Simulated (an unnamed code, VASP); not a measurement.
One calculation of Be3ZnSe4, two programs

```xyz
8
Lattice="0.0000 4.8948 4.8948 4.8948 0.0000 4.8948 4.8948 4.8948 0.0000" Properties=species:S:1:pos:R:3 pbc="T T T"
Be    7.3422    7.3422    7.3422
Be    0.0000    0.0000    0.0000
Be    2.4474    2.4474    2.4474
Zn    4.8948    4.8948    4.8948
Se    1.2228    1.2228    1.2228
Se    3.6720    3.6720    1.2228
Se    3.6720    1.2228    3.6720
Se    1.2228    3.6720    3.6720
```

Alike in both runs: functional PBE; k mesh 3 × 3 × 3; occupations gaussian, width 0.15 eV; no spin polarisation.

The unnamed code relaxed the structure, and its values are those at the end. VASP's run is a single point on that final structure, the one shown.

```csv
,VASP,unnamed code
version,VASP 6.6.1,unnamed code
potentials or method,"VASP PAW PBE potentials, release 64 (Be, Zn, Se)","scalar-relativistic, plane waves, PAW"
plane-wave cutoff (eV),600,420
valence electrons in the cell,42,82
```

```tsv
	VASP	unnamed code	unnamed code less VASP
gap on the k mesh at the Fermi level (eV)	none	none	-
pressure (GPa)	0.1	0.0	-0.05
```

A gap of «none» marks a metal or a gap that the smearing closes. VASP's potentials hold 42 valence electrons a cell and the unnamed code's 82, so a difference there can come from the potentials and not from the codes.

The k mesh is coarse, so the values compare programs but aren't converged.

How long it took:

- unnamed code: 14 s of wall time on 1 thread of an Intel Xeon 6975P-C (Granite Rapids), started by `dft run input.yaml --threads 1 --pin off --max-ram 2560MiB --backend cpu --events-out ev --progress --plain --runs-dir out`.

Each run was timed once on a shared host, so it is rough. The unnamed code's time covers its whole relaxation, of 6 steps. The unnamed code was a development build.
